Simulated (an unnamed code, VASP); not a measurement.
**Ag in VASP and in the unnamed code**

```
CELL_PARAMETERS angstrom
0.00000 2.07417 2.07417
2.07417 0.00000 2.07417
2.07417 2.07417 0.00000
ATOMIC_POSITIONS crystal
Ag 0.00000 0.00000 0.00000
```

Alike in both runs: functional PBE; k mesh 20 × 20 × 20; occupations fermi-dirac, width 0.15 eV; no spin polarisation.

The unnamed code relaxed the structure, and its values are those at the end. VASP's run is a single point on that final structure, the one shown.

|  | VASP | unnamed code |
| --- | --- | --- |
| version | VASP 6.6.1 | unnamed code |
| potentials or method | VASP PAW PBE potentials, release 64 (Ag) | scalar-relativistic, plane waves, PAW |
| plane-wave cutoff (eV) | 520 | 420 |
| valence electrons in the cell | 11 | 19 |

```csv
,VASP,unnamed code,unnamed code less VASP
gap on the k mesh at the Fermi level (eV),none,none,-
pressure (GPa),-0.1,0.0,+0.11
```

A gap of «none» marks a metal or a gap that the smearing closes. VASP's potentials hold 11 valence electrons a cell and the unnamed code's 19, so a difference there can come from the potentials and not from the codes.

How long it took:

|  | VASP | unnamed code |
| --- | --- | --- |
| wall time | not given | 14 s |
| run on | 1 core | 1 thread |
| processor | Intel Xeon 6975P-C (Granite Rapids) | not recorded |
| launch command | `mpirun -np 1 vasp_std > vasp.out` | `dft run input.yaml --threads 1 --pin off --max-ram 2560MiB --backend cpu --events-out ev --progress --plain --runs-dir out` |

Each run was timed once on a host shared with other jobs, which can slow it. The unnamed code's time covers its whole relaxation, of 4 steps. The unnamed code was a development build.
